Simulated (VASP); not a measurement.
Wanted: the native input for a VASP 6.6.1 run.

```yaml
Task: relaxation of cell and atoms
Functional: PBE
Potentials_or_basis: VASP PAW PBE potentials, release 64 (Tm_3, F), 4f in core
Cutoff: 600 eV
k_mesh: 10 × 10 × 4
Occupations: gaussian, width 0.1 eV
Spin: no spin polarisation
Dipole_correction: no
Further_INCAR_settings: ALGO = Normal; EDIFF = 1e-07; IBRION = 2; EDIFFG = -0.01; NSW = 100; ISIF = 3
```

The structure of Tm3F lies in POSCAR:

```
Tm3F
1.0
    3.5099338915      0.0000000000      0.0000000000
    0.0000000000      3.5528715549      0.0000000000
    0.0000000000      0.0000000000     16.9225920459
Tm F
6 2
Direct
    0.5000000000      0.5084312808      0.2527870585
    0.0000000000      0.4915687192      0.7527870585
    0.0000000000      0.0082821051      0.3963633132
    0.5000000000      0.9917178949      0.8963633132
    0.0000000000      0.0078714840      0.1154694947
    0.5000000000      0.9921285160      0.6154694947
    0.0000000000      0.9944062583      0.9851884158
    0.5000000000      0.0055937417      0.4851884158
```

These files were run (other wordings do the same):

INCAR

```
SYSTEM = Tm3F
PREC = Accurate
ENCUT = 600
EDIFF = 1E-7
ISMEAR = 0
SIGMA = 0.1
LREAL = .FALSE.
LASPH = .TRUE.
NELM = 200
ALGO = Normal
ISIF = 3
LWAVE = .FALSE.
LCHARG = .FALSE.
GGA = PE
IBRION = 2
NSW = 100
EDIFFG = -0.01
GGA_COMPAT = .FALSE.
NELMIN = 4
LMAXMIX = 6
KPAR = 4
```

KPOINTS

```
Automatic mesh
0
G
  10 10 4
  0 0 0
```

Potentials or basis: VASP PAW PBE potentials, release 64 (Tm_3, F), 4f in core.

Command:

```sh
$ cat potpaw_PBE.64/Tm_3/POTCAR potpaw_PBE.64/F/POTCAR > POTCAR
$ mpirun -np 4 vasp_std > vasp.out
```

Results of the run:

The relaxed volume is 26.58 Å³/atom and the relaxed cell is a = 3.533 Å, b = 3.542 Å, c = 16.995 Å, α = 90.00°, β = 90.00°, γ = 90.00°. The space group after relaxing (to 0.1 Å) is Amm2 (No. 38). The energy gained by relaxing is 1.2 meV/atom and the ionic steps are 11. The pressure after relaxing is 0.0 GPa, the largest force after relaxing is 0.008 eV/Å and the band gap on the k mesh is zero (bands 34 and 35 overlap by 0.76 eV).

Caveat: spin-orbit coupling is left out, which moves the levels of the heavy elements; the 4f electrons are frozen in the core, so they carry no moment and show no levels; the run has no spin polarisation.

It took 22 min on 4 MPI ranks on Intel(R) Xeon(R) 6975P-C (Granite Rapids) (shared host), peak memory 0.98 GiB a rank.
